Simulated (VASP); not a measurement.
Here is a VASP 6.6.1 calculation.

Contents of INCAR:

```
SYSTEM = TiN
PREC = Accurate
ENCUT = 600
EDIFF = 1E-6
ISMEAR = -1
SIGMA = 0.05
LREAL = .FALSE.
LASPH = .TRUE.
NELM = 120
ALGO = Normal
ISIF = 2
LWAVE = .FALSE.
LCHARG = .TRUE.
GGA = PS
LELF = .TRUE.
LVHAR = .TRUE.
NBANDS = 16
GGA_COMPAT = .FALSE.
```

Contents of KPOINTS:

```
regular mesh
0
G
  13 13 13
  0 0 0
```

POSCAR

```
TiN
1.0
    0.0000000000      2.1220000000      2.1220000000
    2.1220000000      0.0000000000      2.1220000000
    2.1220000000      2.1220000000      0.0000000000
Ti N
1 1
Direct
    0.0000000000      0.0000000000      0.0000000000
    0.5000000000      0.5000000000      0.5000000000
```

Potentials or basis: VASP PAW PBE potentials, release 64 (Ti_sv, N).

The run is started by

```console
$ cat potpaw_PBE.64/Ti_sv/POTCAR potpaw_PBE.64/N/POTCAR > POTCAR
$ mpirun -np 1 vasp_std > vasp.out
```

Estimate the band gap on the k mesh.

zero (an odd number of electrons rules out a gap without spin polarisation).

Predict the pressure.

-7.7 GPa.

Caveat: the cell stands under tension; the PAW data sets were made with another functional, which shifts forces and pressure a little; an odd number of electrons without spin polarisation forces a metal; a magnetic or distorted state may lie lower.

The PBEsol single point behind this (2 atoms in its input) took 50 s of wall time on one MPI rank of Intel Xeon (Emerald Rapids). The host was shared with other jobs.
